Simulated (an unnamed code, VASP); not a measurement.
**One calculation of Mo2N, two programs**

```xyz
6
Lattice="2.7717 0.0000 0.0000 -1.3858 2.4003 0.0000 0.0000 0.0000 23.1417" Properties=species:S:1:pos:R:3 pbc="T T T"
Mo    0.0000    1.6002    7.3209
Mo    1.3858    0.8001    4.5000
Mo   -0.4619    3.2005   14.1417
Mo    0.9239    2.4003   11.3209
N     0.0000    0.0000    5.9104
N    -0.4619    1.6002   12.7313
```

Alike in both runs: task single point; functional PBE; dispersion D3(BJ); k mesh 12 × 12 × 1; occupations gaussian, width 0.1 eV; no spin polarisation.

|  | VASP | unnamed code |
| --- | --- | --- |
| version | VASP 6.6.1 | unnamed code |
| potentials or method | VASP PAW PBE potentials, release 64 (Mo_sv, N) | scalar-relativistic, plane waves, PAW |
| plane-wave cutoff (eV) | 520 | 420 |
| valence electrons in the cell | 66 | 66 |

```tsv
	VASP	unnamed code	unnamed code less VASP
gap on the k mesh at the Fermi level (eV)	none	none	-
rms of the force components (eV/Å)	0.309	0.295	-0.0139
```

A gap of «none» marks a metal or a gap that the smearing closes.

Time and hardware:

- unnamed code: 12 s of wall time on 2 threads of an Intel Xeon 6975P-C (Granite Rapids), started by `dft run input.yaml --threads 2 --pin off --max-ram 6144MiB --backend cpu --events-out ev --progress --plain --runs-dir out`.

Each run was timed once on a host shared with other jobs, which can slow it. A run may also have computed things that aren't shown. The unnamed code was a development build.
